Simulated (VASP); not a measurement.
# MgB2 (P6/mmm) in VASP: further runs

The runs below take MgB2 through single point, with PBEsol.

Program: VASP 6.6.1. These are calculated values, not measurements. Logs are shortened: lines on timing, memory, paths and dates and some standing lists are left out, and cuts for length are marked.

## 1. The cell of the first run

It takes space group P6/mmm (No. 191, hexagonal). Conventional cell: a = 3.062 Å, b = 3.062 Å, c = 3.504 Å, α = 90.00°, β = 90.00°, γ = 120.00°. Mg (site symmetry 6/mmm) has 12 B at 2.49 Å and 6 Mg at 3.06 Å within 3.3 Å. Within 2.3 Å of B (site symmetry -6m2) lie 3 B at 1.77 Å.

## 2. Single point, PBEsol

INCAR reads:

```
  ALGO = Normal
  EDIFF = 1E-6
  ENCUT = 600
  GGA = PS
  GGA_COMPAT = False
  ISIF = 2
  ISMEAR = 0
  LASPH = True
  LCHARG = True
  LELF = True
  LREAL = False
  LVHAR = True
  LWAVE = False
  NBANDS = 11
  NELM = 120
  PREC = Accurate
  SIGMA = 0.15
```

KPOINTS reads:

```
k-points
0
Gamma
  21 21 16
```

POSCAR reads:

```
MgB2
1.0
    3.0616909777      0.0000000000      0.0000000000
   -1.5308454889      2.6515021652      0.0000000000
    0.0000000000      0.0000000000      3.5044564168
Mg B
1 2
Direct
    0.0000000000      0.0000000000      0.0000000000
    0.3333333333      0.6666666667      0.5000000000
    0.6666666667      0.3333333333      0.5000000000
```

Potentials or basis: VASP PAW PBE potentials, release 64 (Mg, B).

Run with:

```
> cat potpaw_PBE.64/Mg/POTCAR potpaw_PBE.64/B/POTCAR > POTCAR
> mpirun -np 1 vasp_std > vasp.out
```

OUTCAR:

```text
EDIFF = 1E-6
   ENCUT = 600
   GGA = PS
   ISIF = 2
   ISMEAR = 0
   LASPH = True
   LREAL = False
   NELM = 120
   PREC = Accurate

 ion  position               nearest neighbor table
   1  0.000  0.000  0.000-   2 2.49   3 2.49   2 2.49   3 2.49   3 2.49   3 2.49   2 2.49   2 2.49
                             3 2.49   3 2.49   2 2.49   2 2.49
   2  0.333  0.667  0.500-   3 1.77   3 1.77   3 1.77   1 2.49   1 2.49   1 2.49   1 2.49   1 2.49
                             1 2.49
   3  0.667  0.333  0.500-   2 1.77   2 1.77   2 1.77   1 2.49   1 2.49   1 2.49   1 2.49   1 2.49
                             1 2.49

  LATTYP: Found a hexagonal cell.
 ALAT       =     3.0616909777
 C/A-ratio  =     1.1446146728

  Lattice vectors:

 A1 = (   3.0616909777,   0.0000000000,   0.0000000000)
 A2 = (  -1.5308454889,   2.6515021652,   0.0000000000)
 A3 = (   0.0000000000,   0.0000000000,   3.5044564168)

Analysis of symmetry for initial positions (statically):
=====================================================================
 Subroutine PRICEL returns:
 Original cell was already a primitive cell.

 Routine SETGRP: Setting up the symmetry group for a
 hexagonal supercell.

 Subroutine GETGRP returns: Found 24 space group operations
 (whereof 24 operations were pure point group operations)
 out of a pool of 24 trial point group operations.

The static configuration has the point symmetry D_6h.

Analysis of symmetry for dynamics (positions and initial velocities):
=====================================================================
 Subroutine PRICEL returns:
 Original cell was already a primitive cell.

 Routine SETGRP: Setting up the symmetry group for a
 hexagonal supercell.

 Subroutine GETGRP returns: Found 24 space group operations
 (whereof 24 operations were pure point group operations)
 out of a pool of 24 trial point group operations.

The dynamic configuration has the point symmetry D_6h.

 Subroutine INISYM returns: Found 24 space group operations
 (whereof 24 operations are pure point group operations),
 and found     1 'primitive' translations

----------------------------------------------------------------------------------------

                                     Primitive cell

  volume of cell :      28.4495

  direct lattice vectors                    reciprocal lattice vectors
     3.061690978  0.000000000  0.000000000     0.326616895  0.188572352  0.000000000
    -1.530845489  2.651502165  0.000000000     0.000000000  0.377144704  0.000000000
     0.000000000  0.000000000  3.504456417     0.000000000  0.000000000  0.285350959

  length of vectors
     3.061690978  3.061690978  3.504456417     0.377144704  0.377144704  0.285350959

  position of ions in fractional coordinates (direct lattice)
     0.000000000  0.000000000  0.000000000
     0.333333333  0.666666667  0.500000000
     0.666666667  0.333333333  0.500000000

  ion indices of the primitive-cell ions
   primitive index   ion index
                 1           1
                 2           2
                 3           3

----------------------------------------------------------------------------------------

 KPOINTS: k-points

Automatic generation of k-mesh.
 Grid dimensions read from file:
 generate k-points for:   21   21   16

 Generating k-lattice:

  Cartesian coordinates                     Fractional coordinates (reciprocal lattice)
     0.015553185  0.008979636  0.000000000     0.047619048  0.000000000  0.000000000
     0.000000000  0.017959272  0.000000000     0.000000000  0.047619048  0.000000000
     0.000000000  0.000000000  0.017834435     0.000000000  0.000000000  0.062500000

  Length of vectors
     0.017959272  0.017959272  0.017834435

  Shift w.r.t. Gamma in fractional coordinates (k-lattice)
     0.000000000  0.000000000  0.000000000

 Subroutine IBZKPT returns following result:
 ===========================================

 Found    432 irreducible k-points:

 Following reciprocal coordinates:
            Coordinates               Weight
  0.000000  0.000000  0.000000      1.000000
  0.047619 -0.000000  0.000000      6.000000
  0.095238  0.000000  0.000000      6.000000
  0.142857 -0.000000  0.000000      6.000000
  0.190476  0.000000  0.000000      6.000000
  0.238095 -0.000000  0.000000      6.000000
[... 16 lines left out ...]
  0.142857  0.095238  0.000000     12.000000
  0.190476  0.095238  0.000000     12.000000
 [... further k-points ...]
   k-points           NKPTS =    432   k-points in BZ     NKDIM =    432   number of bands    NBANDS=     11
   number of dos      NEDOS =    301   number of ions     NIONS =      3
   total plane-waves  NPLWV =  16128
   dimension x,y,z NGX =    24 NGY =   24 NGZ =   28
   dimension x,y,z NGXF=    48 NGYF=   48 NGZF=   56
   ions per type =               1   2
   NGX,Y,Z   is equivalent  to a cutoff of  13.03, 13.03, 13.28 a.u.
   NGXF,Y,Z  is equivalent  to a cutoff of  26.06, 26.06, 26.57 a.u.
 SYSTEM =  unknown system
   PREC   = accura    normal or accurate (medium, high low for compatibility)
   ISTART =      0    job   : 0-new  1-cont  2-samecut
   ICHARG =      2    charge: 1-file 2-atom 10-const
   ISPIN  =      1    spin polarized calculation?
   LNONCOLLINEAR =      F non collinear calculations
   LSORBIT =      F    spin-orbit coupling
   LASPH  =      T    aspherical Exc in radial PAW
   ENCUT  =  600.0 eV  44.10 Ry    6.64 a.u.   6.11  6.11  7.00*2*pi/ulx,y,z
   NELM   =    120;   NELMIN=  2; NELMDL= -5     # of ELM steps
   EDIFF  = 0.1E-05   stopping-criterion for ELM
   LREAL  =      F    real-space projection
   EDIFFG = 0.1E-04   stopping-criterion for IOM
   NSW    =      0    number of steps for IOM
   IBRION =     -1    ionic relax: 0-MD 1-quasi-New 2-CG
   NFREE  =      0    steps in history (QN), initial steepest desc. (CG)
   ISIF   =      2    stress and relaxation
   ISYM   =      2    0-nonsym 1-usesym 2-fastsym
   POTIM  = 0.5000    time-step for ionic-motion
   TEBEG  =    0.0;   TEEND  =   0.0 temperature during run
   PSTRESS=    0.0 pullay stress
   NELECT =       8.0000    total number of electrons
   NUPDOWN=      -1.0000    fix difference up-down
   EMIN   =  10.00;   EMAX   =-10.00  energy-range for DOS
   EFERMI =   0.00;   METHOD = LEGACY
   ISMEAR =     0;   SIGMA  =   0.15  broadening in eV -4-tet -1-fermi 0-gaus
   EFERMI_NEDOS =   21; number of points for ismear=-14 and -15
   IALGO  =     38    algorithm
   IMIX   =      4    mixing-type and parameters
     AMIX     =   0.40;   BMIX     =  1.00
     AMIX_MAG =   1.60;   BMIX_MAG =  1.00
  volume/ion in A,a.u.               =       9.48        64.00
  Fermi-wavevector in a.u.,A,eV,Ry     =   1.072540  2.026807 15.651353  1.150342
  Thomas-Fermi vector in A             =   2.208313
   LORBIT       =      0    0 simple, 1 ext, 2 COOP (PROOUT), +10 PAW based schemes
   GGA     = PS    functional components
   LHFCALC =     F    Hartree Fock is set to
   AEXX    =    0.0000 exact exchange contribution
   IVDW    =     0    specifies the selected vdW correction
   LEPSILON=     F    determine dielectric tensor
   LRPA    =     F    only Hartree local field effects (RPA)
 non-spin polarized calculation
 Gauss-broadening in eV      SIGMA  =   0.15
  energy-cutoff  :      600.00
  volume of cell :       28.45
 maximum number of plane-waves:       972
   NGX = 13   NGY = 13   NGZ = 13

 number of electron       8.0000000 magnetization

 Free energy of the ion-electron system (eV)
  ---------------------------------------------------
  ext. energy  EPLUGINS =         0.00000000
  ---------------------------------------------------
  free energy    TOTEN  =       -16.22914528 eV

  energy without entropy =      -16.22108784  energy(sigma->0) =      -16.22511656

 E-fermi :   5.3227     XC(G=0): -11.0737

 val. band max:        5.3063209204   @ k =   0.2857   0.2857   0.1250
 cond. band min:       5.3231438361   @ k =   0.0952   0.0476   0.3125
 fundamental gap:      0.0168229157
 Fermi energy:         5.3226810695

 k-point     1 :       0.0000    0.0000    0.0000
  band No.  band energies     occupation
      1      -7.1824      2.00000
      2       2.3430      2.00000
      3       5.7447      0.00007
      4       5.7447      0.00007
      5       6.9854      0.00000
      6      11.7345      0.00000
      7      11.7345      0.00000
      8      13.7203      0.00000
      9      15.4819      0.00000
     10      18.1477      0.00000
     11      21.6131      0.00000

 k-point     2 :       0.0476   -0.0000    0.0000
  band No.  band energies     occupation
      1      -7.1425      2.00000
      2       2.3821      2.00000
      3       5.5325      0.04790
      4       5.6434      0.00250
      5       7.0195      0.00000
      6      11.7189      0.00000
      7      11.9171      0.00000
      8      13.7997      0.00000
      9      15.3346      0.00000
     10      18.3545      0.00000
     11      21.4168      0.00000

 k-point     3 :       0.0952    0.0000    0.0000
  band No.  band energies     occupation
      1      -7.0228      2.00000
      2       2.4989      2.00000
      3       4.9559      1.99946
      4       5.3745      0.62549
      5       7.1265      0.00000
      6      11.6231      0.00000
      7      12.4285      0.00000
      8      14.0464      0.00000
      9      14.9107      0.00000
     10      18.9331      0.00000
     11      20.9280      0.00000

 k-point     4 :       0.1429   -0.0000    0.0000
  band No.  band energies     occupation
      1      -6.8239      2.00000
      2       2.6927      2.00000
      3       4.1418      2.00000
      4       5.0106      1.99674
      5       7.3077      0.00000
      6      11.4172      0.00000
      7      13.1928      0.00000
      8      14.2568      0.00000
      9      14.3978      0.00000
     10      19.7864      0.00000
     11      20.3763      0.00000

 k-point     5 :       0.1905    0.0000    0.0000
  band No.  band energies     occupation
      1      -6.5464      2.00000
      2       2.9618      2.00000
      3       3.2017      2.00000
      4       4.6170      2.00000
      5       7.5580      0.00000
      6      11.1489      0.00000
      7      13.4364      0.00000
      8      14.1379      0.00000
      9      14.6947      0.00000
     10      19.9443      0.00000
     11      20.2108      0.00000
[... 211 lines left out ...]
 k-point    21 :       0.4762    0.0476    0.0000
  band No.  band energies     occupation
      1      -3.1929      2.00000
      2      -2.5436      2.00000
      3       2.9671      2.00000
      4       5.5741      0.01777
      5       8.4382      0.00000
      6       9.4525      0.00000
      7      10.7315      0.00000
      8      12.6440      0.00000
      9      17.4739      0.00000
     10      18.9736      0.00000
     11      20.2314      0.00000

 k-point    22 :       0.0952    0.0952    0.0000
  band No.  band energies     occupation
      1      -6.7048      2.00000
      2       2.8085      2.00000
      3       3.8895      2.00000
      4       4.5767      2.00000
      5       7.4420      0.00000
      6      11.8483      0.00000
      7      12.7535      0.00000
      8      13.9126      0.00000
      9      14.9282      0.00000
     10      20.1098      0.00000
     11      20.1695      0.00000

 k-point    23 :       0.1429    0.0952    0.0000
  band No.  band energies     occupation
      1      -6.4279      2.00000
      2       3.0768      2.00000
      3       3.1069      2.00000
      4       4.0639      2.00000
      5       7.7147      0.00000
      6      11.8179      0.00000
      7      13.1187      0.00000
      8      13.1593      0.00000
      9      15.4987      0.00000
     10      19.1716      0.00000
     11      20.0056      0.00000

 k-point    24 :       0.1905    0.0952    0.0000
  band No.  band energies     occupation
      1      -6.0738      2.00000
      2       2.2039      2.00000
      3       3.4175      2.00000
      4       3.6149      2.00000
      5       8.0507      0.00000
      6      11.5954      0.00000
      7      12.3079      0.00000
      8      13.6648      0.00000
      9      15.9422      0.00000
     10      18.3877      0.00000
     11      19.6728      0.00000

 [... further k-points ...]

------------------------ aborting loop because EDIFF is reached ----------------------------------------

  FORCE on cell =-STRESS in cart. coord.  units (eV):
  Direction    XX          YY          ZZ          XY          YZ          ZX
  --------------------------------------------------------------------------------------
  -------------------------------------------------------------------------------------
  Total        0.0619387      0.0619387     -0.1191276     -0.0000000     -0.0000000      0.0000000
  in kB        3.4881764      3.4881764     -6.7088624     -0.0000000     -0.0000000      0.0000000
  external PRESSURE =       0.0891634 kB  Pullay stress =       0.0000000 kB

 VOLUME and BASIS-vectors are now :
 -----------------------------------------------------------------------------
  energy-cutoff  :      600.00
  volume of cell :       28.45
      direct lattice vectors                 reciprocal lattice vectors
     3.061690978  0.000000000  0.000000000     0.326616895  0.188572352  0.000000000
    -1.530845489  2.651502165  0.000000000     0.000000000  0.377144704  0.000000000
     0.000000000  0.000000000  3.504456417     0.000000000  0.000000000  0.285350959

 POSITION                                       TOTAL-FORCE (eV/Angst)
 -----------------------------------------------------------------------------------
      0.00000      0.00000      0.00000        -0.000000      0.000000      0.000000
     -0.00000      1.76767      1.75223         0.000000      0.000000      0.000000
      1.53085      0.88383      1.75223        -0.000000      0.000000      0.000000
 -----------------------------------------------------------------------------------
    total drift:                                0.000000     -0.000000      0.000000

  FREE ENERGIE OF THE ION-ELECTRON SYSTEM (eV)
  ---------------------------------------------------
  free  energy   TOTEN  =       -16.2291452776 eV

  energy  without entropy=      -16.2210878394  energy(sigma->0) =      -16.22511656
```

Wall time 61 s (1 thread of Intel Xeon Platinum 8375C at 2.90GHz (Ice Lake), shared host); peak memory 0.29 GiB.

Results:

| Property | Result |
| --- | --- |
| Free energy | -16.2291 eV |
| Pressure | 0.0 GPa |
| Band gap on the k mesh | zero (bands 4 and 5 overlap by 3.86 eV) |

Stress tensor (GPa, compression positive):
```
 0.35  0.00  0.00
 0.00  0.35  0.00
 0.00  0.00 -0.67
```

Levels at points of the mesh, in eV from the Fermi level:
```tsv
k point	band 1	band 2	band 3	band 4	band 5	band 6	band 7	band 8	band 9
(0.00, 0.00, 0.00)	-12.51	-2.98	0.42	0.42	1.66	6.41	6.41	8.40	10.16
(0.00, 0.00, 0.50)	-11.20	-7.52	0.81	0.81	6.73	6.73	8.12	10.08	10.26
```

Caveat: the PAW data sets were made with another functional, which shifts forces and pressure a little.

## 3. Single point, PBEsol

This run uses another cell than the first one, of 10.96 Å³/atom.

INCAR reads:

```
SYSTEM = MgB2
PREC = Accurate
ENCUT = 600
EDIFF = 1E-6
ISMEAR = 0
SIGMA = 0.1
LREAL = .False.
LASPH = .True.
NELM = 120
ALGO = Normal
ISIF = 2
LWAVE = .False.
LCHARG = .True.
GGA = PS
LELF = .True.
LVHAR = .True.
NBANDS = 11
ISYM = 0
GGA_COMPAT = .False.
```

KPOINTS reads:

```
Automatic mesh
0
Gamma
  15 15 12
  0 0 0
```

POSCAR reads:

```
MgB2
1.0
    3.1552461716      0.0000000000      0.0000000000
   -1.5776230858      2.7325233398      0.0000000000
    0.0000000000      0.0000000000      3.8145987100
Mg B
1 2
Direct
    0.0000000000      0.0000000000      0.0000000000
    0.3333333333      0.6666666667      0.5000000000
    0.6666666667      0.3333333333      0.5000000000
```

Potentials or basis: VASP PAW PBE potentials, release 64 (Mg, B).

Run with:

```
> cat potpaw_PBE.64/Mg/POTCAR potpaw_PBE.64/B/POTCAR > POTCAR
> mpirun -np 1 vasp_std > vasp.out
```

Run time: 13 min. Hardware: 1 thread of Oxide Virtual Turin-like, shared host; peak memory 0.66 GiB.

Results (log left out):

```yaml
Free_energy: -15.9598 eV
Pressure: -15.5 GPa
Band_gap_on_the_k_mesh: zero (bands 4 and 5 overlap by 3.21 eV)
```

Stress tensor (GPa, compression positive):
```
-13.16   0.00   0.00
  0.00 -13.16   0.00
  0.00   0.00 -20.21
```

Levels at points of the mesh, in eV from the Fermi level:
| k point | band 1 | band 2 | band 3 | band 4 | band 5 | band 6 | band 7 | band 8 |
| --- | --- | --- | --- | --- | --- | --- | --- | --- |
| (0.00, 0.00, 0.00) | -11.77 | -3.25 | 0.37 | 0.49 | 0.49 | 6.26 | 6.26 | 7.61 |
| (0.00, 0.00, 0.50) | -10.80 | -7.08 | 0.73 | 0.73 | 6.55 | 6.55 | 7.54 | 7.77 |

Caveat: the stress differs along the axes, from -20 to -13 GPa; the PAW data sets were made with another functional, which shifts forces and pressure a little.
